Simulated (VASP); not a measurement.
# Re2Se2 in VASP: single point with PBE

Aim: the single point of Re2Se2 with PBE.

Program: VASP 6.6.1. These are calculated values, not measurements. Logs are shortened: lines on timing, memory, paths and dates and some standing lists are left out, and cuts for length are marked.

### Step 1. The cell of the first run

The cell holds a cluster in a box, 4 atoms: a = 12.000 Å, b = 12.000 Å, c = 12.000 Å, α = 90.00°, β = 90.00°, γ = 90.00°.

### Step 2. Single point, PBE, collinear spin

INCAR

```
PREC = Accurate
ENCUT = 520
EDIFF = 1E-6
ISMEAR = -1
SIGMA = 0.1
LREAL = False
LASPH = True
NELM = 200
ALGO = Normal
ISIF = 2
LWAVE = False
LCHARG = True
ISPIN = 2
MAGMOM = 2.5 -2.5 0 0
LORBIT = 11
LMAXMIX = 4
GGA = PE
LELF = True
LVHAR = True
NBANDS = 25
GGA_COMPAT = False
```

KPOINTS

```
Automatic mesh
0
Gamma
  1 1 1
```

POSCAR

```
ReSe
1.0
   12.0000000000      0.0000000000      0.0000000000
    0.0000000000     12.0000000000      0.0000000000
    0.0000000000      0.0000000000     12.0000000000
Re Se
2 2
Direct
    0.5000000000      0.5000000000      0.6801280300
    0.5000000000      0.5000000000      0.3198719700
    0.6325094600      0.5000000000      0.5000000000
    0.3674905400      0.5000000000      0.5000000000
```

Potentials or basis: VASP PAW PBE potentials, release 64 (Re, Se).

Launch:

```
$ cat potpaw_PBE.64/Re/POTCAR potpaw_PBE.64/Se/POTCAR > POTCAR
$ mpirun -np 1 vasp_gam > vasp.out
```

OUTCAR:

```text
PREC = Accurate
   ENCUT = 520
   EDIFF = 1E-6
   ISMEAR = -1
   LREAL = False
   LASPH = True
   NELM = 200
   ISIF = 2
   ISPIN = 2
   LORBIT = 11
   GGA = PE

 ion  position               nearest neighbor table
   1  0.500  0.500  0.680-   3 2.68   4 2.68
   2  0.500  0.500  0.320-   3 2.68   4 2.68
   3  0.633  0.500  0.500-   1 2.68   2 2.68
   4  0.367  0.500  0.500-   1 2.68   2 2.68

  LATTYP: Found a simple cubic cell.
 ALAT       =    12.0000000000

  Lattice vectors:

 A1 = (  12.0000000000,   0.0000000000,   0.0000000000)
 A2 = (   0.0000000000,  12.0000000000,   0.0000000000)
 A3 = (   0.0000000000,   0.0000000000,  12.0000000000)

Analysis of symmetry for initial positions (statically):
=====================================================================
 Subroutine PRICEL returns:
 Original cell was already a primitive cell.

 Routine SETGRP: Setting up the symmetry group for a
 simple cubic supercell.

 Subroutine GETGRP returns: Found  8 space group operations
 (whereof  8 operations were pure point group operations)
 out of a pool of 48 trial point group operations.

The static configuration has the point symmetry D_2h.

Analysis of symmetry for dynamics (positions and initial velocities):
=====================================================================
 Subroutine PRICEL returns:
 Original cell was already a primitive cell.

 Routine SETGRP: Setting up the symmetry group for a
 simple cubic supercell.

 Subroutine GETGRP returns: Found  8 space group operations
 (whereof  8 operations were pure point group operations)
 out of a pool of 48 trial point group operations.

The dynamic configuration has the point symmetry D_2h.

Analysis of structural, dynamic, and magnetic symmetry:
=====================================================================
 Subroutine PRICEL returns:
 Original cell was already a primitive cell.

 Routine SETGRP: Setting up the symmetry group for a
 simple cubic supercell.

 Subroutine GETGRP returns: Found  8 space group operations
 (whereof  8 operations were pure point group operations)
 out of a pool of 48 trial point group operations.

The overall configuration has the point symmetry D_2h.

 Subroutine INISYM returns: Found  8 space group operations
 (whereof  8 operations are pure point group operations),
[... 100 lines left out ...]
   LORBIT       =     11    0 simple, 1 ext, 2 COOP (PROOUT), +10 PAW based schemes
   GGA     = PE    functional components
   LHFCALC =     F    Hartree Fock is set to
   AEXX    =    0.0000 exact exchange contribution
   IVDW    =     0    specifies the selected vdW correction
   LEPSILON=     F    determine dielectric tensor
   LRPA    =     F    only Hartree local field effects (RPA)
 spin polarized calculation
  energy-cutoff  :      520.00
  volume of cell :     1728.00
 maximum number of plane-waves:     23293
 NGX is ok and might be reduce to    90

 number of electron      25.9999995 magnetization      -0.0000000

 number of electron      25.9999995 magnetization       0.0000000

 Free energy of the ion-electron system (eV)
  ---------------------------------------------------
  ext. energy  EPLUGINS =         0.00000000
  ---------------------------------------------------
  free energy    TOTEN  =       -19.79590607 eV

  energy without entropy =      -19.76239524  energy(sigma->0) =      -19.77915065

 E-fermi :  -4.1021     XC(G=0):  -1.3388

 val. band max:       -4.5152680427   @ k =   0.0000   0.0000   0.0000
 cond. band min:      -3.6866476279   @ k =   0.0000   0.0000   0.0000
 fundamental gap:      0.8286204149
 Fermi energy:        -4.1021114872

 spin component 1

 k-point     1 :       0.0000    0.0000    0.0000
  band No.  band energies     occupation
      1     -16.8503      1.00000
      2     -16.1679      1.00000
      3      -8.1137      1.00000
      4      -7.8512      1.00000
      5      -7.4912      1.00000
      6      -6.7956      1.00000
[... 17 lines left out ...]
     24       0.1988      0.00000
     25       0.3912      0.00000
 Fermi energy:        -4.1021114872

 spin component 2

 k-point     1 :       0.0000    0.0000    0.0000
  band No.  band energies     occupation
      1     -16.8503      1.00000
      2     -16.1679      1.00000
      3      -8.1137      1.00000
      4      -7.8512      1.00000
      5      -7.4912      1.00000
      6      -6.7956      1.00000
[... 17 lines left out ...]
     24       0.1988      0.00000
     25       0.3912      0.00000

------------------------ aborting loop because EDIFF is reached ----------------------------------------

  FORCE on cell =-STRESS in cart. coord.  units (eV):
  Direction    XX          YY          ZZ          XY          YZ          ZX
  --------------------------------------------------------------------------------------
  -------------------------------------------------------------------------------------
  Total       -5.7087232     -0.0169202    -15.3425822      0.0000000      0.0000000      0.0000000
  in kB       -5.2930480     -0.0156882    -14.2254267      0.0000000      0.0000000      0.0000000
  external PRESSURE =      -6.5113876 kB  Pullay stress =       0.0000000 kB

 VOLUME and BASIS-vectors are now :
 -----------------------------------------------------------------------------
  energy-cutoff  :      520.00
  volume of cell :     1728.00
      direct lattice vectors                 reciprocal lattice vectors
    12.000000000  0.000000000  0.000000000     0.083333333  0.000000000  0.000000000
     0.000000000 12.000000000  0.000000000     0.000000000  0.083333333  0.000000000
     0.000000000  0.000000000 12.000000000     0.000000000  0.000000000  0.083333333

 POSITION                                       TOTAL-FORCE (eV/Angst)
 -----------------------------------------------------------------------------------
      6.00000      6.00000      8.16154         0.000000      0.000000     -3.517789
      6.00000      6.00000      3.83846         0.000000      0.000000      3.517789
      7.59011      6.00000      6.00000        -1.790529      0.000000     -0.000000
      4.40989      6.00000      6.00000         1.790529     -0.000000     -0.000000
 -----------------------------------------------------------------------------------
    total drift:                                0.000000     -0.000000     -0.000000

  FREE ENERGIE OF THE ION-ELECTRON SYSTEM (eV)
  ---------------------------------------------------
  free  energy   TOTEN  =       -19.7959060739 eV

  energy  without entropy=      -19.7623952355  energy(sigma->0) =      -19.77915065

 total charge

# of ion       s       p       d       tot
------------------------------------------
    1        0.567   0.117   4.548   5.232
    2        0.567   0.117   4.548   5.232
    3        1.481   2.179   0.028   3.688
    4        1.481   2.179   0.028   3.688
--------------------------------------------------
tot          4.095   4.593   9.153  17.841

 magnetization (x)

# of ion       s       p       d       tot
------------------------------------------
    1        0.219   0.024   3.207   3.450
    2       -0.219  -0.024  -3.207  -3.450
    3        0.000   0.000   0.000   0.000
    4        0.000   0.000   0.000   0.000
--------------------------------------------------
tot          0.000   0.000   0.000   0.000
```

OSZICAR:

```text
N       E                     dE             d eps       ncg     rms          rms(c)
DAV:   1     0.218213071404E+03    0.21821E+03   -0.54186E+03   108   0.646E+02
DAV:   2     0.619255864891E+02   -0.15629E+03   -0.14199E+03   200   0.239E+02
[... 20 lines left out ...]
DAV:  23    -0.197958959247E+02   -0.17443E-04   -0.16516E-06   104   0.557E-03    0.165E-03
DAV:  24    -0.197958981916E+02   -0.22669E-05   -0.82427E-07   144   0.969E-03    0.149E-03
DAV:  25    -0.197959021023E+02   -0.39107E-05   -0.43156E-07    88   0.422E-03    0.124E-03
DAV:  26    -0.197959045842E+02   -0.24818E-05   -0.34640E-07   120   0.843E-03    0.864E-04
DAV:  27    -0.197959059103E+02   -0.13261E-05   -0.14477E-07    70   0.377E-03    0.101E-03
DAV:  28    -0.197959060739E+02   -0.16353E-06   -0.81178E-08   104   0.821E-03
   1 F= -.19795906E+02 E0= -.19779151E+02  d E =-.335108E-01  mag=     0.0000
```

stdout:

```text
POSCAR found type information on POSCAR ReSe
 POSCAR found :  2 types and       4 ions
 scaLAPACK will be used
 LDA part: xc-table for (Slater+PW92), standard interpolation
 POSCAR, INCAR and KPOINTS ok, starting setup
 FFT: planning ... GRIDC
 FFT: planning ... GRID_SOFT
 FFT: planning ... GRID
 WAVECAR not read
 entering main loop
```

Wall time 7.2 min (1 thread of Intel Xeon (Emerald Rapids), shared host); peak memory 1.7 GiB.

What came out:

```
Free energy                                           : -19.7959 eV
Largest force                                         : 3.518 eV/Å
Gap between the frontier levels                       : 0.83 eV
Net moment                                            : 0.00 μB per cell
Site moments                                          : Re +3.45, -3.45; Se +0.00 μB
Valence electrons inside the program's atomic spheres : Re 5.23; Se 3.69
```

Forces on the atoms (eV/Å):
```
Re   0.000  0.000 -3.518
Re   0.000  0.000  3.518
Se  -1.791  0.000  0.000
Se   1.791  0.000  0.000
```

Levels at points of the mesh, in eV from the valence-band top:
Spin up:
```tsv
k point	band 10	band 11	band 12	band 13	band 14	band 15	band 16	band 17
(0.00, 0.00, 0.00)	-1.05	-0.85	-0.46	0.00	0.83	1.20	1.38	1.42
```
Spin down:
| k point | band 11 | band 12 | band 13 | band 14 | band 15 | band 16 |
| --- | --- | --- | --- | --- | --- | --- |
| (0.00, 0.00, 0.00) | -0.85 | -0.46 | 0.00 | 0.83 | 1.20 | 1.38 |

Caveat: spin-orbit coupling is left out, which moves the levels of the heavy elements.
